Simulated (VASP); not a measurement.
Write the native input for VASP 6.6.1 that does the following.

```
Task                   : relaxation of shape and atoms at fixed volume
Functional             : PBE
Potentials or basis    : VASP PAW PBE potentials, release 64 (Pb_d)
Cutoff                 : 500 eV
k mesh                 : 13 × 13 × 12
Occupations            : fermi-dirac, width 0.1 eV
Spin                   : no spin polarisation
Dipole correction      : no
Further INCAR settings : ALGO = Normal; EDIFF = 1e-07; IBRION = 2; EDIFFG = -0.005; NSW = 50; ISIF = 4
```

The structure of Pb lies in POSCAR:

```
Pb
1.0
    3.1732021705      0.0000000000      0.0000000000
   -1.5866010853      2.7480736910      0.0000000000
    0.0000000000      0.0000000000      3.0370012744
Pb
1
Direct
    0.0000000000      0.0000000000      0.0000000000
```

This isn't the form of Pb at room conditions, which is fcc.

One way to write it, as run:

INCAR

```
SYSTEM = Pb
ALGO = Normal
EDIFF = 1E-7
EDIFFG = -0.005
ENCUT = 500
GGA = PE
GGA_COMPAT = .False.
IBRION = 2
ISIF = 4
ISMEAR = -1
LASPH = .True.
LCHARG = .False.
LREAL = .False.
LWAVE = .False.
NELM = 120
NELMIN = 4
NSW = 50
PREC = Accurate
SIGMA = 0.1
```

KPOINTS

```
k-points
0
Gamma
  13 13 12
  0 0 0
```

Potentials or basis: VASP PAW PBE potentials, release 64 (Pb_d).

Launch:

```console
$ cat potpaw_PBE.64/Pb_d/POTCAR > POTCAR
$ mpirun -np 1 vasp_std > vasp.out
```

Results of the run:

* Energy gained by relaxing: 0.8 meV/atom
* Ionic steps: 3
* Pressure after relaxing: 14.3 GPa
* Band gap on the k mesh: zero (bands 7 and 8 overlap by 7.62 eV)

Caveat: spin-orbit coupling is left out, which moves the levels of the heavy elements.

It took 46 s on 1 thread of Intel Xeon 8481C, with other jobs on the host, peak memory 0.17 GiB.
